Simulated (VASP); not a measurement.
# PtS2 in VASP: a series of runs

The runs below take PtS2 through single point, with PBE+D3(BJ).

All numbers are computed with VASP 6.6.1; they aren't measurements. Logs are shortened: lines on timing, memory, paths and dates and some standing lists are left out, and cuts for length are marked.

**1. The cell of the first run**

The cell holds a slab with vacuum, 3 atoms: a = 3.371 Å, b = 3.371 Å, c = 32.000 Å, α = 90.00°, β = 90.00°, γ = 120.00°.

**2. Single point, PBE+D3(BJ)**

INCAR

```
SYSTEM = PtS2
PREC     = Accurate       ! precision mode
ENCUT    = 400            ! plane-wave cutoff, eV
EDIFF    = 1E-6           ! SCF threshold, eV
ISMEAR   = 0              ! smearing method
SIGMA    = 0.1            ! smearing width, eV
LREAL    = .FALSE.        ! projectors in reciprocal space
LASPH    = .TRUE.         ! aspherical terms in the spheres
NELM     = 120            ! most SCF steps
ALGO     = Normal         ! electronic algorithm
ISIF     = 2              ! what is computed and relaxed
LWAVE    = .FALSE.        ! write WAVECAR
LCHARG   = .FALSE.        ! write CHGCAR
LDIPOL   = .TRUE.       
IDIPOL   = 3            
DIPOL    = 0.5 0.5 0.500
GGA      = PE             ! functional
IVDW     = 12             ! dispersion correction
NBANDS   = 18             ! bands
GGA_COMPAT= .FALSE.      
NELMDL   = -8
```

KPOINTS

```
regular mesh
0
G
  15 15 1
  0 0 0
```

POSCAR

```
PtS2
1.0
    3.3710000000      0.0000000000      0.0000000000
   -1.6855000000      2.9193716362      0.0000000000
    0.0000000000      0.0000000000     32.0000000000
Pt S
1 2
Direct
    0.0000000000      0.0000000000      0.5000000000
    0.3333333333      0.6666666667      0.5452500000
    0.3333333333      0.6666666667      0.4547500000
```

Potentials or basis: VASP PAW PBE potentials, release 64 (Pt, S).

Command:

```sh
$ cat potpaw_PBE.64/Pt/POTCAR potpaw_PBE.64/S/POTCAR > POTCAR
$ mpirun -np 1 vasp_std > vasp.out
```

OUTCAR:

```text
SYSTEM = PtS2
   PREC = Accurate
   ENCUT = 400
   EDIFF = 1E-6
   ISMEAR = 0
   LREAL = .FALSE.
   LASPH = .TRUE.
   NELM = 120
   ISIF = 2
   GGA = PE
   IVDW = 12
   NELMDL = -8
 IVDW          = 12

 ion  position               nearest neighbor table
   1  0.000  0.000  0.500-   2 2.43   3 2.43   2 2.43   3 2.43   2 2.43   3 2.43
   2  0.333  0.667  0.545-   1 2.43   1 2.43   1 2.43
   3  0.333  0.667  0.455-   1 2.43   1 2.43   1 2.43

  LATTYP: Found a hexagonal cell.
 ALAT       =     3.3710000000
 C/A-ratio  =     9.4927321270

  Lattice vectors:

 A1 = (   3.3710000000,   0.0000000000,   0.0000000000)
 A2 = (  -1.6855000000,   2.9193716362,   0.0000000000)
 A3 = (   0.0000000000,   0.0000000000,  32.0000000000)

Analysis of symmetry for initial positions (statically):
=====================================================================
 Subroutine PRICEL returns:
 Original cell was already a primitive cell.

 Routine SETGRP: Setting up the symmetry group for a
 hexagonal supercell.

 Subroutine GETGRP returns: Found 12 space group operations
 (whereof 12 operations were pure point group operations)
 out of a pool of 24 trial point group operations.

The static configuration has the point symmetry D_3h.

Analysis of symmetry for dynamics (positions and initial velocities):
=====================================================================
 Subroutine PRICEL returns:
 Original cell was already a primitive cell.

 Routine SETGRP: Setting up the symmetry group for a
 hexagonal supercell.

 Subroutine GETGRP returns: Found 12 space group operations
 (whereof 12 operations were pure point group operations)
 out of a pool of 24 trial point group operations.

The dynamic configuration has the point symmetry D_3h.

 Subroutine INISYM returns: Found 12 space group operations
 (whereof 12 operations are pure point group operations),
 and found     1 'primitive' translations

----------------------------------------------------------------------------------------

                                     Primitive cell

  volume of cell :     314.9185

  direct lattice vectors                    reciprocal lattice vectors
     3.371000000  0.000000000  0.000000000     0.296647879  0.171269733  0.000000000
    -1.685500000  2.919371636  0.000000000     0.000000000  0.342539466  0.000000000
     0.000000000  0.000000000 32.000000000     0.000000000  0.000000000  0.031250000

  length of vectors
     3.371000000  3.371000000 32.000000000     0.342539466  0.342539466  0.031250000

  position of ions in fractional coordinates (direct lattice)
     0.000000000  0.000000000  0.500000000
     0.333333333  0.666666667  0.545250000
     0.333333333  0.666666667  0.454750000

  ion indices of the primitive-cell ions
   primitive index   ion index
                 1           1
                 2           2
                 3           3

----------------------------------------------------------------------------------------

 KPOINTS: regular mesh

Automatic generation of k-mesh.
 Grid dimensions read from file:
 generate k-points for:   15   15    1

 Generating k-lattice:

  Cartesian coordinates                     Fractional coordinates (reciprocal lattice)
     0.019776525  0.011417982  0.000000000     0.066666667  0.000000000  0.000000000
     0.000000000  0.022835964  0.000000000     0.000000000  0.066666667  0.000000000
     0.000000000  0.000000000  0.031250000     0.000000000  0.000000000  1.000000000

  Length of vectors
     0.022835964  0.022835964  0.031250000

  Shift w.r.t. Gamma in fractional coordinates (k-lattice)
     0.000000000  0.000000000  0.000000000

 Subroutine IBZKPT returns following result:
 ===========================================

 Found     27 irreducible k-points:

 Following reciprocal coordinates:
            Coordinates               Weight
  0.000000  0.000000  0.000000      1.000000
  0.066667  0.000000  0.000000      6.000000
  0.133333  0.000000  0.000000      6.000000
  0.200000  0.000000  0.000000      6.000000
  0.266667  0.000000  0.000000      6.000000
  0.333333  0.000000  0.000000      6.000000
[... 16 lines left out ...]
  0.333333  0.200000  0.000000     12.000000
  0.400000  0.200000  0.000000      6.000000
 [... further k-points ...]
   k-points           NKPTS =     27   k-points in BZ     NKDIM =     27   number of bands    NBANDS=     18
   number of dos      NEDOS =    301   number of ions     NIONS =      3
   total plane-waves  NPLWV = 120960
   dimension x,y,z NGX =    24 NGY =   24 NGZ =  210
   dimension x,y,z NGXF=    48 NGYF=   48 NGZF=  420
   ions per type =               1   2
   NGX,Y,Z   is equivalent  to a cutoff of  11.84, 11.84, 10.91 a.u.
   NGXF,Y,Z  is equivalent  to a cutoff of  23.67, 23.67, 21.82 a.u.
 SYSTEM =  PtS2
   PREC   = accura    normal or accurate (medium, high low for compatibility)
   ISTART =      0    job   : 0-new  1-cont  2-samecut
   ICHARG =      2    charge: 1-file 2-atom 10-const
   ISPIN  =      1    spin polarized calculation?
   LNONCOLLINEAR =      F non collinear calculations
   LSORBIT =      F    spin-orbit coupling
   LASPH  =      T    aspherical Exc in radial PAW
   ENCUT  =  400.0 eV  29.40 Ry    5.42 a.u.   5.50  5.50 52.18*2*pi/ulx,y,z
   NELM   =    120;   NELMIN=  2; NELMDL= -8     # of ELM steps
   EDIFF  = 0.1E-05   stopping-criterion for ELM
   LREAL  =      F    real-space projection
   EDIFFG = 0.1E-04   stopping-criterion for IOM
   NSW    =      0    number of steps for IOM
   IBRION =     -1    ionic relax: 0-MD 1-quasi-New 2-CG
   NFREE  =      0    steps in history (QN), initial steepest desc. (CG)
   ISIF   =      2    stress and relaxation
   ISYM   =      2    0-nonsym 1-usesym 2-fastsym
   POTIM  = 0.5000    time-step for ionic-motion
   TEBEG  =    0.0;   TEEND  =   0.0 temperature during run
   PSTRESS=    0.0 pullay stress
   NELECT =      22.0000    total number of electrons
   NUPDOWN=      -1.0000    fix difference up-down
   EMIN   =  10.00;   EMAX   =-10.00  energy-range for DOS
   EFERMI =   0.00;   METHOD = LEGACY
   ISMEAR =     0;   SIGMA  =   0.10  broadening in eV -4-tet -1-fermi 0-gaus
   EFERMI_NEDOS =   21; number of points for ismear=-14 and -15
   IALGO  =     38    algorithm
   IMIX   =      4    mixing-type and parameters
     AMIX     =   0.40;   BMIX     =  1.00
     AMIX_MAG =   1.60;   BMIX_MAG =  1.00
  volume/ion in A,a.u.               =     104.97       708.39
  Fermi-wavevector in a.u.,A,eV,Ry     =   0.674243  1.274134  6.185255  0.454603
  Thomas-Fermi vector in A             =   1.750903
   LORBIT       =      0    0 simple, 1 ext, 2 COOP (PROOUT), +10 PAW based schemes
   GGA     = PE    functional components
   LHFCALC =     F    Hartree Fock is set to
   AEXX    =    0.0000 exact exchange contribution
   IVDW    =    12    specifies the selected vdW correction
   LEPSILON=     F    determine dielectric tensor
   LRPA    =     F    only Hartree local field effects (RPA)
 non-spin polarized calculation
 Gauss-broadening in eV      SIGMA  =   0.10
  energy-cutoff  :      400.00
  volume of cell :      314.92
 maximum number of plane-waves:      5841
 NGX is ok and might be reduce to    24
   NGX = 11   NGY = 11   NGZ =105

 dipolmoment           0.000000      0.000000      0.000000 electrons x Angstroem

 number of electron      21.9999999 magnetization

 dipolmoment           0.000000      0.000000     -0.000000 electrons x Angstroem

 Free energy of the ion-electron system (eV)
  ---------------------------------------------------
  ext. energy  EPLUGINS =         0.00000000
  ---------------------------------------------------
  free energy    TOTEN  =       -13.61461873 eV

  energy without entropy =      -13.60524861  energy(sigma->0) =      -13.60993367

 E-fermi :  -3.0636     XC(G=0):  -2.2960

 val. band max:       -3.1002209943   @ k =   0.1333   0.0000   0.0000
 cond. band min:      -3.0348056161   @ k =   0.0667   0.0667   0.0000
 fundamental gap:      0.0654153782
 Fermi energy:        -3.0636287993

 k-point     1 :       0.0000    0.0000    0.0000
  band No.  band energies     occupation
      1     -18.3684      2.00000
      2     -16.5713      2.00000
      3      -9.9943      2.00000
      4      -8.3951      2.00000
      5      -8.3951      2.00000
      6      -7.7403      2.00000
[... 10 lines left out ...]
     17       2.1065      0.00000
     18       2.3139      0.00000

 k-point     2 :       0.0667    0.0000    0.0000
  band No.  band energies     occupation
      1     -18.3153      2.00000
      2     -16.5502      2.00000
      3      -9.9368      2.00000
      4      -8.4723      2.00000
      5      -8.3405      2.00000
      6      -7.8036      2.00000
[... 10 lines left out ...]
     17       2.1851      0.00000
     18       2.3928      0.00000

 k-point     3 :       0.1333    0.0000    0.0000
  band No.  band energies     occupation
      1     -18.1609      2.00000
      2     -16.4894      2.00000
      3      -9.7805      2.00000
      4      -8.6696      2.00000
      5      -8.1800      2.00000
      6      -7.9647      2.00000
[... 10 lines left out ...]
     17       2.4198      0.00000
     18       2.6261      0.00000

 k-point     4 :       0.2000    0.0000    0.0000
  band No.  band energies     occupation
      1     -17.9212      2.00000
      2     -16.3964      2.00000
      3      -9.6100      2.00000
      4      -8.8688      2.00000
      5      -8.1718      2.00000
      6      -8.1175      2.00000
[... 375 lines left out ...]
      4      -9.3960      2.00000
      5      -8.4679      2.00000
      6      -7.8971      2.00000
[... 10 lines left out ...]
     17       4.2063      0.00000
     18       4.9604      0.00000

 k-point    23 :       0.3333    0.2000    0.0000
  band No.  band energies     occupation
      1     -16.8108      2.00000
      2     -15.9777      2.00000
      3      -9.8541      2.00000
      4      -9.6081      2.00000
      5      -8.5244      2.00000
      6      -7.7351      2.00000
[... 10 lines left out ...]
     17       4.7523      0.00000
     18       5.2258      0.00000

 k-point    24 :       0.4000    0.2000    0.0000
  band No.  band energies     occupation
      1     -16.7446      2.00000
      2     -15.9533      2.00000
      3      -9.8546      2.00000
      4      -9.6829      2.00000
      5      -8.5920      2.00000
      6      -7.6553      2.00000
[... 10 lines left out ...]
     17       5.0752      0.00000
     18       5.2248      0.00000

 [... further k-points ...]

------------------------ aborting loop because EDIFF is reached ----------------------------------------

 vacuum level on the upper side and lower side of the slab       (xc-potential included)        -0.007        -0.007

 Edisp (eV)   -0.87825

 E8    (eV) :    -0.3767

  FORCE on cell =-STRESS in cart. coord.  units (eV):
  Direction    XX          YY          ZZ          XY          YZ          ZX
  --------------------------------------------------------------------------------------
  -------------------------------------------------------------------------------------
  Total       0.79653     0.79653     0.03266    -0.00000    -0.00000     0.00000
  in kB       4.05241     4.05241     0.16618    -0.00000    -0.00000     0.00000
  external pressure =        2.76 kB  Pullay stress =        0.00 kB

 VOLUME and BASIS-vectors are now :
 -----------------------------------------------------------------------------
  energy-cutoff  :      400.00
  volume of cell :      314.92
      direct lattice vectors                 reciprocal lattice vectors
     3.371000000  0.000000000  0.000000000     0.296647879  0.171269733  0.000000000
    -1.685500000  2.919371636  0.000000000     0.000000000  0.342539466  0.000000000
     0.000000000  0.000000000 32.000000000     0.000000000  0.000000000  0.031250000

 POSITION                                       TOTAL-FORCE (eV/Angst)
 -----------------------------------------------------------------------------------
      0.00000      0.00000     16.00000         0.000000     -0.000000      0.000000
     -0.00000      1.94625     17.44800        -0.000000      0.000000      0.012379
     -0.00000      1.94625     14.55200         0.000000      0.000000     -0.012379
 -----------------------------------------------------------------------------------
    total drift:                                0.000000     -0.000000     -0.000000

  FREE ENERGIE OF THE ION-ELECTRON SYSTEM (eV)
  ---------------------------------------------------
  free  energy   TOTEN  =       -14.4928651956 eV

  energy  without entropy=      -14.4834950786  energy(sigma->0) =      -14.48818014

 vacuum level on the upper side and lower side of the slab         2.121         2.121
```

Wall time 2.1 min (1 thread of Intel Xeon (Emerald Rapids), shared host); peak memory 0.39 GiB.

What came out:

- Free energy: -14.4929 eV
- Largest force: 0.012 eV/Å
- Band gap on the k mesh: zero (bands 11 and 12 overlap by 0.78 eV)
- Dispersion energy per atom: -0.293 eV

Forces in eV/Å, atoms in the order of the input:
```
Pt   0.000  0.000  0.000
S    0.000  0.000  0.012
S    0.000  0.000 -0.012
```

Levels at points of the mesh, in eV from the Fermi level:
```csv
k point,band 9,band 10,band 11,band 12,band 13,band 14
"(0.00, 0.00, 0.00)",-2.08,0.43,0.43,0.78,0.78,3.48
```

Caveat: spin-orbit coupling is left out, which moves the levels of the heavy elements.

(Continued in part 2 of 3.)

The gap in the log of VASP goes by the Fermi energy; the results here count the filled bands.